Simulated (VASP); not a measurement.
# MgF2 (P4_2/mnm) in VASP: a series of runs

Runs on MgF2. Level: PBE. Tasks: single point.

Program: VASP 6.6.1. These are calculated values, not measurements. Logs are shortened: lines on timing, memory, paths and dates and some standing lists are left out, and cuts for length are marked.

### 1 The cell of the first run

Symmetry: P4_2/mnm, No. 136, tetragonal system. Conventional cell: a = 4.602 Å, b = 4.602 Å, c = 3.030 Å, α = 90.00°, β = 90.00°, γ = 90.00°. Within 2.6 Å of Mg (site symmetry mmm) lie 6 F at 1.98 Å. F (site symmetry m2m) has 3 Mg at 1.98 Å and 1 F at 2.56 Å within 2.6 Å.

### 2 Single point, PBE (10.69 Å³/atom)

INCAR

```
SYSTEM = MgF2
ALGO     = Normal         ! electronic algorithm
EDIFF    = 1E-6           ! SCF threshold, eV
ENCUT    = 840            ! plane-wave cutoff, eV
GGA      = PE             ! functional
GGA_COMPAT= .FALSE.      
ISIF     = 2              ! what is computed and relaxed
ISMEAR   = 0              ! smearing method
LASPH    = .TRUE.         ! aspherical terms in the spheres
LCHARG   = .FALSE.        ! write CHGCAR
LREAL    = .FALSE.        ! projectors in reciprocal space
LWAVE    = .FALSE.        ! write WAVECAR
NBANDS   = 33             ! bands
NELM     = 120            ! most SCF steps
PREC     = Accurate       ! precision mode
SIGMA    = 0.01           ! smearing width, eV
```

KPOINTS

```
k-points
0
G
  4 4 8
  0 0 0
```

POSCAR

```
MgF2
1.0
    4.6017036700      0.0000000000      0.0000000000
    0.0000000000      4.6017036700      0.0000000000
    0.0000000000      0.0000000000      3.0299245632
Mg F
2 4
Direct
    0.0000000000      0.0000000000      0.0000000000
    0.5000000000      0.5000000000      0.5000000000
    0.3035644552      0.3035644552      0.0000000000
    0.1964355448      0.8035644552      0.5000000000
    0.6964355448      0.6964355448      0.0000000000
    0.8035644552      0.1964355448      0.5000000000
```

Potentials or basis: VASP PAW PBE potentials, release 64 (Mg_sv, F).

Run with:

```bash
$ cat potpaw_PBE.64/Mg_sv/POTCAR potpaw_PBE.64/F/POTCAR > POTCAR
$ mpirun -np 1 vasp_std > vasp.out
```

OUTCAR:

```text
SYSTEM = MgF2
   EDIFF = 1E-6
   ENCUT = 840
   GGA = PE
   ISIF = 2
   ISMEAR = 0
   LASPH = .TRUE.
   LREAL = .FALSE.
   NELM = 120
   PREC = Accurate

 ion  position               nearest neighbor table
   1  0.000  0.000  0.000-   3 1.98   5 1.98   4 1.98   6 1.98   4 1.98   6 1.98
   2  0.500  0.500  0.500-   4 1.98   6 1.98   5 1.98   3 1.98   3 1.98   5 1.98
   3  0.304  0.304  0.000-   1 1.98   2 1.98   2 1.98
   4  0.196  0.804  0.500-   2 1.98   1 1.98   1 1.98
   5  0.696  0.696  0.000-   1 1.98   2 1.98   2 1.98
   6  0.804  0.196  0.500-   2 1.98   1 1.98   1 1.98

  LATTYP: Found a simple tetragonal cell.
 ALAT       =     4.6017036700
 C/A-ratio  =     0.6584353927

  Lattice vectors:

 A1 = (   4.6017036700,   0.0000000000,   0.0000000000)
 A2 = (   0.0000000000,   4.6017036700,   0.0000000000)
 A3 = (   0.0000000000,   0.0000000000,   3.0299245632)

Analysis of symmetry for initial positions (statically):
=====================================================================
 Subroutine PRICEL returns:
 Original cell was already a primitive cell.

 Routine SETGRP: Setting up the symmetry group for a
 simple tetragonal supercell.

 Subroutine GETGRP returns: Found 16 space group operations
 (whereof  8 operations were pure point group operations)
 out of a pool of 16 trial point group operations.

The static configuration has the point symmetry D_2h.
 The point group associated with its full space group is D_4h.

Analysis of symmetry for dynamics (positions and initial velocities):
=====================================================================
 Subroutine PRICEL returns:
 Original cell was already a primitive cell.

 Routine SETGRP: Setting up the symmetry group for a
 simple tetragonal supercell.

 Subroutine GETGRP returns: Found 16 space group operations
 (whereof  8 operations were pure point group operations)
 out of a pool of 16 trial point group operations.

The dynamic configuration has the point symmetry D_2h.
 The point group associated with its full space group is D_4h.

 Subroutine INISYM returns: Found 16 space group operations
 (whereof  8 operations are pure point group operations),
 and found     1 'primitive' translations

----------------------------------------------------------------------------------------

                                     Primitive cell

  volume of cell :      64.1607

  direct lattice vectors                    reciprocal lattice vectors
     4.601703670  0.000000000  0.000000000     0.217310820  0.000000000  0.000000000
     0.000000000  4.601703670  0.000000000     0.000000000  0.217310820  0.000000000
     0.000000000  0.000000000  3.029924563     0.000000000  0.000000000  0.330041220

  length of vectors
     4.601703670  4.601703670  3.029924563     0.217310820  0.217310820  0.330041220

  position of ions in fractional coordinates (direct lattice)
     0.000000000  0.000000000  0.000000000
     0.500000000  0.500000000  0.500000000
     0.303564455  0.303564455  0.000000000
     0.196435545  0.803564455  0.500000000
     0.696435545  0.696435545  0.000000000
     0.803564455  0.196435545  0.500000000

  ion indices of the primitive-cell ions
   primitive index   ion index
                 1           1
                 2           2
                 3           3
                 4           4
                 5           5
                 6           6

----------------------------------------------------------------------------------------

 KPOINTS: k-points

Automatic generation of k-mesh.
 Grid dimensions read from file:
 generate k-points for:    4    4    8

 Generating k-lattice:

  Cartesian coordinates                     Fractional coordinates (reciprocal lattice)
     0.054327705  0.000000000  0.000000000     0.250000000  0.000000000  0.000000000
     0.000000000  0.054327705  0.000000000     0.000000000  0.250000000  0.000000000
     0.000000000  0.000000000  0.041255153     0.000000000  0.000000000  0.125000000

  Length of vectors
     0.054327705  0.054327705  0.041255153

  Shift w.r.t. Gamma in fractional coordinates (k-lattice)
     0.000000000  0.000000000  0.000000000

 Subroutine IBZKPT returns following result:
 ===========================================

 Found     30 irreducible k-points:

 Following reciprocal coordinates:
            Coordinates               Weight
  0.000000  0.000000  0.000000      1.000000
  0.250000  0.000000  0.000000      4.000000
  0.500000  0.000000  0.000000      2.000000
  0.250000  0.250000  0.000000      4.000000
  0.500000  0.250000  0.000000      4.000000
  0.500000  0.500000  0.000000      1.000000
[... 16 lines left out ...]
  0.500000  0.250000  0.375000      8.000000
  0.500000  0.500000  0.375000      2.000000
 [... further k-points ...]
   k-points           NKPTS =     30   k-points in BZ     NKDIM =     30   number of bands    NBANDS=     33
   number of dos      NEDOS =    301   number of ions     NIONS =      6
   total plane-waves  NPLWV =  69120
   dimension x,y,z NGX =    48 NGY =   48 NGZ =   30
   dimension x,y,z NGXF=    96 NGYF=   96 NGZF=   60
   ions per type =               2   4
   NGX,Y,Z   is equivalent  to a cutoff of  17.34, 17.34, 16.46 a.u.
   NGXF,Y,Z  is equivalent  to a cutoff of  34.68, 34.68, 32.92 a.u.
 SYSTEM =  MgF2
   PREC   = accura    normal or accurate (medium, high low for compatibility)
   ISTART =      0    job   : 0-new  1-cont  2-samecut
   ICHARG =      2    charge: 1-file 2-atom 10-const
   ISPIN  =      1    spin polarized calculation?
   LNONCOLLINEAR =      F non collinear calculations
   LSORBIT =      F    spin-orbit coupling
   LASPH  =      T    aspherical Exc in radial PAW
   ENCUT  =  840.0 eV  61.74 Ry    7.86 a.u.  10.87 10.87  7.16*2*pi/ulx,y,z
   NELM   =    120;   NELMIN=  2; NELMDL= -5     # of ELM steps
   EDIFF  = 0.1E-05   stopping-criterion for ELM
   LREAL  =      F    real-space projection
   EDIFFG = 0.1E-04   stopping-criterion for IOM
   NSW    =      0    number of steps for IOM
   IBRION =     -1    ionic relax: 0-MD 1-quasi-New 2-CG
   NFREE  =      0    steps in history (QN), initial steepest desc. (CG)
   ISIF   =      2    stress and relaxation
   ISYM   =      2    0-nonsym 1-usesym 2-fastsym
   POTIM  = 0.5000    time-step for ionic-motion
   TEBEG  =    0.0;   TEEND  =   0.0 temperature during run
   PSTRESS=    0.0 pullay stress
   NELECT =      48.0000    total number of electrons
   NUPDOWN=      -1.0000    fix difference up-down
   EMIN   =  10.00;   EMAX   =-10.00  energy-range for DOS
   EFERMI =   0.00;   METHOD = LEGACY
   ISMEAR =     0;   SIGMA  =   0.01  broadening in eV -4-tet -1-fermi 0-gaus
   EFERMI_NEDOS =   21; number of points for ismear=-14 and -15
   IALGO  =     38    algorithm
   IMIX   =      4    mixing-type and parameters
     AMIX     =   0.40;   BMIX     =  1.00
     AMIX_MAG =   1.60;   BMIX_MAG =  1.00
  volume/ion in A,a.u.               =      10.69        72.16
  Fermi-wavevector in a.u.,A,eV,Ry     =   1.486160  2.808435 30.050797  2.208671
  Thomas-Fermi vector in A             =   2.599481
   LORBIT       =      0    0 simple, 1 ext, 2 COOP (PROOUT), +10 PAW based schemes
   GGA     = PE    functional components
   LHFCALC =     F    Hartree Fock is set to
   AEXX    =    0.0000 exact exchange contribution
   IVDW    =     0    specifies the selected vdW correction
   LEPSILON=     F    determine dielectric tensor
   LRPA    =     F    only Hartree local field effects (RPA)
 non-spin polarized calculation
 Gauss-broadening in eV      SIGMA  =   0.01
  energy-cutoff  :      840.00
  volume of cell :       64.16
 maximum number of plane-waves:      3574
 NGX is ok and might be reduce to    48

 number of electron      48.0000019 magnetization

 Free energy of the ion-electron system (eV)
  ---------------------------------------------------
  ext. energy  EPLUGINS =         0.00000000
  ---------------------------------------------------
  free energy    TOTEN  =       -31.40096324 eV

  energy without entropy =      -31.40096324  energy(sigma->0) =      -31.40096324

 E-fermi :  -1.1291     XC(G=0):  -9.9918

 val. band max:       -1.2702882479   @ k =   0.0000   0.0000   0.0000
 cond. band min:       5.9753064592   @ k =   0.0000   0.0000   0.0000
 fundamental gap:      7.2455947071
 Fermi energy:        -1.1290677597

 k-point     1 :       0.0000    0.0000    0.0000
  band No.  band energies     occupation
      1     -71.9790      2.00000
      2     -71.9777      2.00000
      3     -38.7625      2.00000
      4     -38.7625      2.00000
      5     -38.7351      2.00000
      6     -38.7351      2.00000
[... 25 lines left out ...]
     32      17.4634      0.00000
     33      17.4634      0.00000

 k-point     2 :       0.2500    0.0000    0.0000
  band No.  band energies     occupation
      1     -71.9787      2.00000
      2     -71.9779      2.00000
      3     -38.7609      2.00000
      4     -38.7608      2.00000
      5     -38.7370      2.00000
      6     -38.7369      2.00000
[... 25 lines left out ...]
     32      16.9646      0.00000
     33      17.5345      0.00000

 k-point     3 :       0.5000    0.0000    0.0000
  band No.  band energies     occupation
      1     -71.9785      2.00000
      2     -71.9785      2.00000
      3     -38.7588      2.00000
      4     -38.7588      2.00000
      5     -38.7392      2.00000
      6     -38.7392      2.00000
[... 25 lines left out ...]
     32      16.5100      0.00000
     33      17.3708      0.00000

 k-point     4 :       0.2500    0.2500    0.0000
  band No.  band energies     occupation
      1     -71.9788      2.00000
      2     -71.9781      2.00000
      3     -38.7630      2.00000
      4     -38.7588      2.00000
      5     -38.7391      2.00000
      6     -38.7349      2.00000
[... 25 lines left out ...]
     32      17.2950      0.00000
     33      17.3470      0.00000

 k-point     5 :       0.5000    0.2500    0.0000
  band No.  band energies     occupation
      1     -71.9785      2.00000
      2     -71.9785      2.00000
      3     -38.7614      2.00000
      4     -38.7614      2.00000
      5     -38.7367      2.00000
      6     -38.7367      2.00000
[... 604 lines left out ...]
 k-point    22 :       0.2500    0.2500    0.3750
  band No.  band energies     occupation
      1     -71.9764      2.00000
      2     -71.9761      2.00000
      3     -38.7729      2.00000
      4     -38.7713      2.00000
      5     -38.7500      2.00000
      6     -38.7487      2.00000
[... 25 lines left out ...]
     32      15.4625      0.00000
     33      15.9007      0.00000

 k-point    23 :       0.5000    0.2500    0.3750
  band No.  band energies     occupation
      1     -71.9763      2.00000
      2     -71.9763      2.00000
      3     -38.7721      2.00000
      4     -38.7721      2.00000
      5     -38.7494      2.00000
      6     -38.7494      2.00000
[... 25 lines left out ...]
     32      15.1046      0.00000
     33      16.3894      0.00000

 k-point    24 :       0.5000    0.5000    0.3750
  band No.  band energies     occupation
      1     -71.9763      2.00000
      2     -71.9763      2.00000
      3     -38.7711      2.00000
      4     -38.7711      2.00000
      5     -38.7502      2.00000
      6     -38.7502      2.00000
[... 25 lines left out ...]
     32      14.4461      0.00000
     33      16.9482      0.00000

 [... further k-points ...]

------------------------ aborting loop because EDIFF is reached ----------------------------------------

  FORCE on cell =-STRESS in cart. coord.  units (eV):
  Direction    XX          YY          ZZ          XY          YZ          ZX
  --------------------------------------------------------------------------------------
  -------------------------------------------------------------------------------------
  Total        2.5183244      2.5183244      3.0113226      0.0000000      0.0000000      0.0000000
  in kB       62.8858802     62.8858802     75.1966949      0.0000000      0.0000000      0.0000000
  external PRESSURE =      66.9894851 kB  Pullay stress =       0.0000000 kB

 VOLUME and BASIS-vectors are now :
 -----------------------------------------------------------------------------
  energy-cutoff  :      840.00
  volume of cell :       64.16
      direct lattice vectors                 reciprocal lattice vectors
     4.601703670  0.000000000  0.000000000     0.217310820  0.000000000  0.000000000
     0.000000000  4.601703670  0.000000000     0.000000000  0.217310820  0.000000000
     0.000000000  0.000000000  3.029924563     0.000000000  0.000000000  0.330041220

 POSITION                                       TOTAL-FORCE (eV/Angst)
 -----------------------------------------------------------------------------------
      0.00000      0.00000      0.00000         0.000000     -0.000000     -0.000000
      2.30085      2.30085      1.51496         0.000000     -0.000000     -0.000000
      1.39691      1.39691      0.00000        -0.080214     -0.080214     -0.000000
      0.90394      3.69777      1.51496         0.080214     -0.080214     -0.000000
      3.20479      3.20479      0.00000         0.080214      0.080214      0.000000
      3.69777      0.90394      1.51496        -0.080214      0.080214     -0.000000
 -----------------------------------------------------------------------------------
    total drift:                                0.000000     -0.000000     -0.000000

  FREE ENERGIE OF THE ION-ELECTRON SYSTEM (eV)
  ---------------------------------------------------
  free  energy   TOTEN  =       -31.4009632387 eV

  energy  without entropy=      -31.4009632387  energy(sigma->0) =      -31.40096324
```

Wall time 1.8 min (1 thread of Intel Xeon Platinum 8259CL at 2.50GHz (Skylake/Cascade Lake), shared host); peak memory 0.29 GiB.

What came out:

* Free energy: -31.4010 eV
* Pressure: 6.7 GPa
* Largest force: 0.113 eV/Å
* Band gap on the k mesh: 7.25 eV

Forces in eV/Å, atoms in the order of the input:
```
Mg   0.000  0.000  0.000
Mg   0.000  0.000  0.000
F   -0.080 -0.080  0.000
F    0.080 -0.080  0.000
F    0.080  0.080  0.000
F   -0.080  0.080  0.000
```

Stress tensor (GPa, compression positive):
```
6.29 0.00 0.00
0.00 6.29 0.00
0.00 0.00 7.52
```

Levels at points of the mesh, in eV from the valence-band top:
| k point | band 22 | band 23 | band 24 | band 25 | band 26 | band 27 |
| --- | --- | --- | --- | --- | --- | --- |
| (0.00, 0.00, 0.00) | -0.32 | -0.32 | 0.00 | 7.25 | 12.40 | 12.40 |
| (0.50, 0.00, 0.00) | -0.99 | -0.39 | -0.39 | 9.67 | 9.67 | 13.66 |
| (0.50, 0.50, 0.00) | -0.95 | -0.80 | -0.80 | 11.43 | 11.43 | 11.43 |
| (0.00, 0.00, 0.50) | -1.18 | -0.88 | -0.88 | 12.02 | 12.02 | 15.11 |
| (0.50, 0.00, 0.50) | -0.75 | -0.68 | -0.68 | 12.91 | 12.91 | 13.67 |
| (0.50, 0.50, 0.50) | -0.62 | -0.49 | -0.49 | 13.43 | 13.43 | 13.56 |

Caveat: the cell stands under pressure.

(Part 1 of 2 ends here.)
